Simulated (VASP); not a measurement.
# Si (a cell with a defect) in VASP: notebook

Runs on Si (a cell with a defect). Level: PBE+D3(BJ). Tasks: single point.

All numbers are computed with VASP 6.6.1; they aren't measurements. Logs are shortened: lines on timing, memory, paths and dates and some standing lists are left out, and cuts for length are marked.

## Step 1: The cell of the first run

The cell holds a defect, 17 atoms: a = 7.679 Å, b = 7.679 Å, c = 7.679 Å, α = 60.00°, β = 60.00°, γ = 60.00°.

## Step 2: Single point, PBE+D3(BJ)

Input file INCAR:

```
SYSTEM = Si
ALGO = Normal
EDIFF = 1E-6
ENCUT = 400
GGA = PE
GGA_COMPAT = .False.
ISIF = 2
ISMEAR = 0
IVDW = 12
LASPH = .True.
LCHARG = .False.
LREAL = .False.
LWAVE = .False.
NBANDS = 48
NELM = 120
PREC = Accurate
SIGMA = 0.02
```

Input file KPOINTS:

```
k-points
0
Gamma
  2 2 2
  0 0 0
```

Input file POSCAR:

```
Si
1.0
    0.0000000000      5.4300000000      5.4300000000
    5.4300000000      0.0000000000      5.4300000000
    5.4300000000      5.4300000000      0.0000000000
Si
17
Direct
   -0.0327006446      0.0033279006      0.0145726519
    0.1218071823      0.1177141805      0.1394075506
    0.0131217311     -0.0357832413      0.5115329650
    0.1214220994      0.1182661142      0.6212751381
    0.0015510129      0.4885427256      0.0081834254
    0.1078965009      0.6304896869      0.1306686924
    0.0011823204      0.4891950276      0.5014416206
    0.1372793738      0.5897845304      0.6364372007
    0.5159879374      0.0039396869      0.0140820442
    0.6032415285      0.1926512891      0.1024258748
    0.5154602210      0.0038049724      0.4669346225
    0.6411600368      0.1179640884      0.6207103131
    0.4742215470      0.5768939227     -0.0253616943
    0.6307573665      0.6312601289      0.1302347145
    0.5091326888      0.4888997238      0.5010105893
    0.6304085635      0.6311015654      0.6083048803
    0.3288686924      1.0159640884      0.8280574586
```

Potentials or basis: VASP PAW PBE potentials, release 64 (Si).

Command:

```bash
$ cat potpaw_PBE.64/Si/POTCAR > POTCAR
$ mpirun -np 1 vasp_std > vasp.out
```

OUTCAR:

```text
SYSTEM = Si
   EDIFF = 1E-6
   ENCUT = 400
   GGA = PE
   ISIF = 2
   ISMEAR = 0
   IVDW = 12
   LASPH = .True.
   LREAL = .False.
   NELM = 120
   PREC = Accurate
 IVDW          = 12

 ion  position               nearest neighbor table
   1  0.967  0.003  0.015-  10 2.33   6 2.34  17 2.43   4 2.47   2 2.47
   2  0.122  0.118  0.139-   5 2.33   3 2.34  17 2.38   1 2.47   9 2.48
   3  0.013  0.964  0.512-  12 2.34   2 2.34   4 2.34   8 2.35
   4  0.121  0.118  0.621-   7 2.33   3 2.34  17 2.39   1 2.47  11 2.48
   5  0.002  0.489  0.008-   2 2.33   6 2.33  14 2.33   8 2.34
   6  0.108  0.630  0.131-   7 2.33   5 2.33   1 2.34  13 2.34
   7  0.001  0.489  0.501-   4 2.33   6 2.33  16 2.33   8 2.34
   8  0.137  0.590  0.636-   7 2.34   5 2.34  15 2.34   3 2.35
   9  0.516  0.004  0.014-  10 2.33  14 2.34  17 2.43  12 2.47   2 2.48
  10  0.603  0.193  0.102-   1 2.33   9 2.33  11 2.33  13 2.41
  11  0.515  0.004  0.467-  10 2.33  16 2.34  17 2.43  12 2.47   4 2.48
  12  0.641  0.118  0.621-  15 2.33   3 2.34  17 2.39   9 2.47  11 2.47
  13  0.474  0.577  0.975-  16 2.34   6 2.34  14 2.34  10 2.41  17 2.75
  14  0.631  0.631  0.130-  15 2.33   5 2.33   9 2.34  13 2.34
  15  0.509  0.489  0.501-  12 2.33  16 2.33  14 2.33   8 2.34
  16  0.630  0.631  0.608-  15 2.33   7 2.33  11 2.34  13 2.34
  17  0.329  0.016  0.828-   2 2.38   4 2.39  12 2.39   9 2.43  11 2.43   1 2.43  13 2.75

  LATTYP: Found a face centered cubic cell.
 ALAT       =    10.8600000000

  Lattice vectors:

 A1 = (   0.0000000000,   5.4300000000,   5.4300000000)
 A2 = (   5.4300000000,   0.0000000000,   5.4300000000)
 A3 = (   5.4300000000,   5.4300000000,   0.0000000000)

Analysis of symmetry for initial positions (statically):
=====================================================================
 Subroutine PRICEL returns:
 Original cell was already a primitive cell.

 Routine SETGRP: Setting up the symmetry group for a
 face centered cubic supercell.

 Subroutine GETGRP returns: Found  1 space group operations
 (whereof  1 operations were pure point group operations)
 out of a pool of 48 trial point group operations.

The static configuration has the point symmetry C_1 .

Analysis of symmetry for dynamics (positions and initial velocities):
=====================================================================
 Subroutine PRICEL returns:
 Original cell was already a primitive cell.

 Routine SETGRP: Setting up the symmetry group for a
 face centered cubic supercell.

 Subroutine GETGRP returns: Found  1 space group operations
 (whereof  1 operations were pure point group operations)
 out of a pool of 48 trial point group operations.

The dynamic configuration has the point symmetry C_1 .

 Subroutine INISYM returns: Found  1 space group operations
 (whereof  1 operations are pure point group operations),
 and found     1 'primitive' translations

----------------------------------------------------------------------------------------

                                     Primitive cell

  volume of cell :     320.2060

  direct lattice vectors                    reciprocal lattice vectors
     0.000000000  5.430000000  5.430000000    -0.092081031  0.092081031  0.092081031
     5.430000000  0.000000000  5.430000000     0.092081031 -0.092081031  0.092081031
     5.430000000  5.430000000  0.000000000     0.092081031  0.092081031 -0.092081031

  length of vectors
     7.679179644  7.679179644  7.679179644     0.159489025  0.159489025  0.159489025

  position of ions in fractional coordinates (direct lattice)
     0.967299355  0.003327901  0.014572652
     0.121807182  0.117714181  0.139407551
     0.013121731  0.964216759  0.511532965
     0.121422099  0.118266114  0.621275138
     0.001551013  0.488542726  0.008183425
     0.107896501  0.630489687  0.130668692
[... 9 lines left out ...]
     0.630408563  0.631101565  0.608304880
     0.328868692  0.015964088  0.828057459

  ion indices of the primitive-cell ions
   primitive index   ion index
                 1           1
                 2           2
                 3           3
                 4           4
                 5           5
                 6           6
[... 9 lines left out ...]
                16          16
                17          17

----------------------------------------------------------------------------------------

 KPOINTS: k-points

Automatic generation of k-mesh.
 Grid dimensions read from file:
 generate k-points for:    2    2    2

 Generating k-lattice:

  Cartesian coordinates                     Fractional coordinates (reciprocal lattice)
    -0.046040516  0.046040516  0.046040516     0.500000000  0.000000000  0.000000000
     0.046040516 -0.046040516  0.046040516     0.000000000  0.500000000  0.000000000
     0.046040516  0.046040516 -0.046040516     0.000000000  0.000000000  0.500000000

  Length of vectors
     0.079744512  0.079744512  0.079744512

  Shift w.r.t. Gamma in fractional coordinates (k-lattice)
     0.000000000  0.000000000  0.000000000

 Subroutine IBZKPT returns following result:
 ===========================================

 Found      8 irreducible k-points:

 Following reciprocal coordinates:
            Coordinates               Weight
  0.000000  0.000000  0.000000      1.000000
  0.500000  0.000000  0.000000      1.000000
  0.000000  0.500000  0.000000      1.000000
  0.000000  0.000000  0.500000      1.000000
  0.500000  0.500000  0.500000      1.000000
  0.500000  0.500000  0.000000      1.000000
  0.000000  0.500000  0.500000      1.000000
  0.500000  0.000000  0.500000      1.000000
   k-points           NKPTS =      8   k-points in BZ     NKDIM =      8   number of bands    NBANDS=     48
   number of dos      NEDOS =    301   number of ions     NIONS =     17
   total plane-waves  NPLWV = 125000
   dimension x,y,z NGX =    50 NGY =   50 NGZ =   50
   dimension x,y,z NGXF=   100 NGYF=  100 NGZF=  100
   ions per type =              17
   NGX,Y,Z   is equivalent  to a cutoff of  10.82, 10.82, 10.82 a.u.
   NGXF,Y,Z  is equivalent  to a cutoff of  21.65, 21.65, 21.65 a.u.
 SYSTEM =  Si
   PREC   = accura    normal or accurate (medium, high low for compatibility)
   ISTART =      0    job   : 0-new  1-cont  2-samecut
   ICHARG =      2    charge: 1-file 2-atom 10-const
   ISPIN  =      1    spin polarized calculation?
   LNONCOLLINEAR =      F non collinear calculations
   LSORBIT =      F    spin-orbit coupling
   LASPH  =      T    aspherical Exc in radial PAW
   ENCUT  =  400.0 eV  29.40 Ry    5.42 a.u.  12.52 12.52 12.52*2*pi/ulx,y,z
   NELM   =    120;   NELMIN=  2; NELMDL= -5     # of ELM steps
   EDIFF  = 0.1E-05   stopping-criterion for ELM
   LREAL  =      F    real-space projection
   EDIFFG = 0.1E-04   stopping-criterion for IOM
   NSW    =      0    number of steps for IOM
   IBRION =     -1    ionic relax: 0-MD 1-quasi-New 2-CG
   NFREE  =      0    steps in history (QN), initial steepest desc. (CG)
   ISIF   =      2    stress and relaxation
   ISYM   =      2    0-nonsym 1-usesym 2-fastsym
   POTIM  = 0.5000    time-step for ionic-motion
   TEBEG  =    0.0;   TEEND  =   0.0 temperature during run
   PSTRESS=    0.0 pullay stress
   NELECT =      68.0000    total number of electrons
   NUPDOWN=      -1.0000    fix difference up-down
   EMIN   =  10.00;   EMAX   =-10.00  energy-range for DOS
   EFERMI =   0.00;   METHOD = LEGACY
   ISMEAR =     0;   SIGMA  =   0.02  broadening in eV -4-tet -1-fermi 0-gaus
   EFERMI_NEDOS =   21; number of points for ismear=-14 and -15
   IALGO  =     38    algorithm
   IMIX   =      4    mixing-type and parameters
     AMIX     =   0.40;   BMIX     =  1.00
     AMIX_MAG =   1.60;   BMIX_MAG =  1.00
  volume/ion in A,a.u.               =      18.84       127.11
  Fermi-wavevector in a.u.,A,eV,Ry     =   0.976715  1.845724 12.979587  0.953973
  Thomas-Fermi vector in A             =   2.107356
   LORBIT       =      0    0 simple, 1 ext, 2 COOP (PROOUT), +10 PAW based schemes
   GGA     = PE    functional components
   LHFCALC =     F    Hartree Fock is set to
   AEXX    =    0.0000 exact exchange contribution
   IVDW    =    12    specifies the selected vdW correction
   LEPSILON=     F    determine dielectric tensor
   LRPA    =     F    only Hartree local field effects (RPA)
 non-spin polarized calculation
 Gauss-broadening in eV      SIGMA  =   0.02
  energy-cutoff  :      400.00
  volume of cell :      320.21
 maximum number of plane-waves:      5817
   NGX = 25   NGY = 25   NGZ = 25

 number of electron      68.0000001 magnetization

 Free energy of the ion-electron system (eV)
  ---------------------------------------------------
  ext. energy  EPLUGINS =         0.00000000
  ---------------------------------------------------
  free energy    TOTEN  =       -87.68617721 eV

  energy without entropy =      -87.68496242  energy(sigma->0) =      -87.68556981

 E-fermi :   6.7173     XC(G=0):  -9.6911

 val. band max:        6.6908748456   @ k =   0.5000   0.5000   0.0000
 cond. band min:       6.7382026449   @ k =   0.0000   0.0000   0.0000
 fundamental gap:      0.0473277993
 Fermi energy:         6.7172643834

 k-point     1 :       0.0000    0.0000    0.0000
  band No.  band energies     occupation
      1      -6.2283      2.00000
      2      -3.8758      2.00000
      3      -3.6296      2.00000
      4      -3.6277      2.00000
      5      -3.3675      2.00000
      6      -2.5948      2.00000
[... 38 lines left out ...]
     45       8.5949      0.00000
     46       8.8785      0.00000

 k-point     2 :       0.5000    0.0000    0.0000
  band No.  band energies     occupation
      1      -5.7610      2.00000
      2      -4.9960      2.00000
      3      -3.5874      2.00000
      4      -3.4296      2.00000
      5      -3.1913      2.00000
      6      -2.9993      2.00000
[... 286 lines left out ...]
 k-point     8 :       0.5000    0.0000    0.5000
  band No.  band energies     occupation
      1      -5.6345      2.00000
      2      -4.6948      2.00000
      3      -4.0666      2.00000
      4      -3.8759      2.00000
      5      -3.7925      2.00000
      6      -3.5970      2.00000
[... 38 lines left out ...]
     45      10.3213      0.00000
     46      10.4406      0.00000
 [bands above 46 left out]

------------------------ aborting loop because EDIFF is reached ----------------------------------------

 Edisp (eV)   -5.64710

 E8    (eV) :    -2.3362

  FORCE on cell =-STRESS in cart. coord.  units (eV):
  Direction    XX          YY          ZZ          XY          YZ          ZX
  --------------------------------------------------------------------------------------
  -------------------------------------------------------------------------------------
  Total       3.39381     3.33717     3.30016     0.59539     0.54636    -0.57062
  in kB      16.98123    16.69782    16.51264     2.97908     2.73376    -2.85513
  external pressure =       16.73 kB  Pullay stress =        0.00 kB

 VOLUME and BASIS-vectors are now :
 -----------------------------------------------------------------------------
  energy-cutoff  :      400.00
  volume of cell :      320.21
      direct lattice vectors                 reciprocal lattice vectors
     0.000000000  5.430000000  5.430000000    -0.092081031  0.092081031  0.092081031
     5.430000000  0.000000000  5.430000000     0.092081031 -0.092081031  0.092081031
     5.430000000  5.430000000  0.000000000     0.092081031  0.092081031 -0.092081031

 POSITION                                       TOTAL-FORCE (eV/Angst)
 -----------------------------------------------------------------------------------
      0.09720      5.33156      5.27051         0.006710     -0.004145      0.000143
      1.39617      1.41840      1.30060         0.008411      0.009129     -0.002044
      8.01332      2.84887      5.30695         0.013047     -0.011829      0.012806
      4.01571      4.03285      1.30151        -0.011798      0.012021      0.005587
      2.69722      0.05286      2.66121        -0.004332      0.004064      0.000903
      4.13309      1.29541      4.00944         0.019162     -0.019025      0.010530
[... 9 lines left out ...]
      6.72998      6.72621      6.85000        -0.007320     -0.015974      0.019724
      4.58304      6.28211      1.87244        -0.015109     -0.013327     -0.012379
 -----------------------------------------------------------------------------------
    total drift:                               -0.000004     -0.000006     -0.000066

  FREE ENERGIE OF THE ION-ELECTRON SYSTEM (eV)
  ---------------------------------------------------
  free  energy   TOTEN  =       -93.3332733460 eV

  energy  without entropy=      -93.3320585575  energy(sigma->0) =      -93.33266595
```

Wall time 1.9 min (1 thread of Intel Xeon 8481C, shared host); peak memory 0.35 GiB.

What came out:

| Property | Result |
| --- | --- |
| Free energy | -93.3333 eV |
| Pressure | 1.7 GPa |
| Largest force | 0.030 eV/Å |
| Band gap on the k mesh | 0.05 eV |
| Dispersion energy per atom | -0.332 eV |

Forces on the atoms (eV/Å):
```
Si   0.007 -0.004  0.000
Si   0.008  0.009 -0.002
Si   0.013 -0.012  0.013
Si  -0.012  0.012  0.006
Si  -0.004  0.004  0.001
Si   0.019 -0.019  0.011
Si  -0.010  0.015 -0.004
Si  -0.013  0.017 -0.008
Si   0.021  0.006  0.005
Si  -0.006  0.013 -0.019
Si   0.000 -0.027  0.012
Si   0.001 -0.010 -0.011
Si  -0.009  0.018 -0.005
Si   0.008  0.007  0.013
Si   0.000  0.000 -0.019
Si  -0.007 -0.016  0.020
Si  -0.015 -0.013 -0.012
```

Stress tensor (GPa, compression positive):
```
 1.70  0.30 -0.29
 0.30  1.67  0.27
-0.29  0.27  1.65
```

Levels at points of the mesh, in eV from the valence-band top:
```
           k point  band 32  band 33  band 34  band 35  band 36  band 37
(0.00, 0.00, 0.00)    -0.62    -0.62    -0.40     0.05     0.06     0.36
(0.50, 0.00, 0.00)    -1.28    -0.78    -0.14     0.32     0.75     1.01
(0.00, 0.50, 0.00)    -1.20    -1.20    -0.09     0.49     0.50     1.30
(0.00, 0.00, 0.50)    -1.28    -0.77    -0.14     0.32     0.75     1.02
(0.50, 0.50, 0.50)    -1.28    -0.78    -0.14     0.32     0.75     1.02
(0.50, 0.50, 0.00)    -1.63    -0.55     0.00     0.53     1.45     1.58
(0.00, 0.50, 0.50)    -1.64    -0.56     0.00     0.53     1.45     1.57
(0.50, 0.00, 0.50)    -1.63    -0.55     0.00     0.53     1.45     1.57
```

Caveat: the k points lie up to 0.50 Å⁻¹ apart.

## Step 3: Single point, PBE+D3(BJ)

Input file INCAR:

```
ALGO = Normal ; EDIFF = 1E-6
ENCUT = 400 ; GGA = PE
GGA_COMPAT = F ; ISIF = 2
ISMEAR = 0 ; IVDW = 12
LASPH = T ; LCHARG = F
LREAL = F ; LWAVE = F
NBANDS = 48 ; NELM = 120
PREC = Accurate ; SIGMA = 0.02
```

Input file KPOINTS:

```
k-points
0
Gamma
  2 2 2
```

Input file POSCAR:

```
Si
1.0
    0.0000000000      5.4300000000      5.4300000000
    5.4300000000      0.0000000000      5.4300000000
    5.4300000000      5.4300000000      0.0000000000
Si
17
Direct
    0.0360868593     -0.0121135880     -0.0113069286
    0.1364005859      0.1235711318      0.1241896657
   -0.0068287671      0.0181602011      0.4950490429
    0.1366272225      0.1234242855      0.6172415842
   -0.0067708627      0.4944196117      0.0185853539
    0.1365906913      0.6163909643      0.1241734677
   -0.0066847956      0.4942157595      0.4949602631
    0.0461999413      0.6513067373      0.6517403167
    0.5072884323      0.0039384952      0.0043151291
    0.6613309307      0.1128857623      0.1134109234
    0.5076908053      0.0032381234      0.4856550428
    0.6203137013      0.1596583522      0.6101961482
    0.5076466956      0.4850708493      0.0037107028
    0.6203628115      0.6096158619      0.1602775000
    0.4308821898      0.5230494921      0.5237298541
    0.6204813724      0.6102044821      0.6106126102
    0.6107327864      0.7967174784      0.7974988238
```

Potentials or basis: VASP PAW PBE potentials, release 64 (Si).

Command:

```bash
$ cat potpaw_PBE.64/Si/POTCAR > POTCAR
$ mpirun -np 1 vasp_std > vasp.out
```

Run time: 1.9 min. Hardware: 1 thread of Intel Xeon 8481C, shared host; peak memory 0.35 GiB.

It converged, with:

```
Free energy                : -93.3333 eV
Pressure                   : 1.6 GPa
Largest force              : 0.030 eV/Å
Band gap on the k mesh     : 0.04 eV
Dispersion energy per atom : -0.332 eV
```

Forces on the atoms (eV/Å):
```
Si   0.011 -0.009 -0.010
Si   0.012  0.003  0.003
Si  -0.016  0.015 -0.016
Si  -0.013 -0.011  0.002
Si  -0.012 -0.017  0.014
Si  -0.012 -0.001 -0.007
Si   0.019  0.016  0.017
Si  -0.002  0.013  0.010
Si  -0.006  0.003 -0.005
Si   0.003 -0.001 -0.003
Si   0.016 -0.003  0.003
Si  -0.008  0.009 -0.003
Si   0.020  0.006 -0.002
Si  -0.005 -0.004  0.008
Si   0.013 -0.014 -0.008
Si   0.001  0.001  0.001
Si  -0.020 -0.007 -0.004
```

Stress tensor (GPa, compression positive):
```
 1.60  0.28  0.28
 0.28  1.60 -0.31
 0.28 -0.31  1.60
```

Levels at points of the mesh, in eV from the valence-band top:
```csv
k point,band 30,band 31,band 32,band 33,band 34,band 35,band 36,band 37,band 38,band 39
"(0.00, 0.00, 0.00)",-1.40,-1.12,-0.63,-0.63,-0.41,0.04,0.04,0.36,0.36,0.87
"(0.50, 0.00, 0.00)",-1.33,-1.33,-1.20,-1.20,-0.12,0.47,0.47,1.30,1.30,1.31
"(0.00, 0.50, 0.00)",-1.39,-1.32,-1.28,-0.77,-0.15,0.31,0.74,1.01,1.17,1.42
"(0.00, 0.00, 0.50)",-1.39,-1.32,-1.29,-0.77,-0.15,0.31,0.74,1.01,1.17,1.42
"(0.50, 0.50, 0.50)",-1.39,-1.32,-1.28,-0.77,-0.15,0.31,0.74,1.01,1.17,1.42
"(0.50, 0.50, 0.00)",-1.82,-1.81,-1.64,-0.58,0.00,0.51,1.44,1.57,1.66,2.02
"(0.00, 0.50, 0.50)",-1.82,-1.81,-1.63,-0.58,0.00,0.51,1.44,1.57,1.67,2.01
"(0.50, 0.00, 0.50)",-1.82,-1.81,-1.64,-0.58,0.00,0.51,1.44,1.57,1.66,2.02
```

Caveat: the k points lie up to 0.50 Å⁻¹ apart.
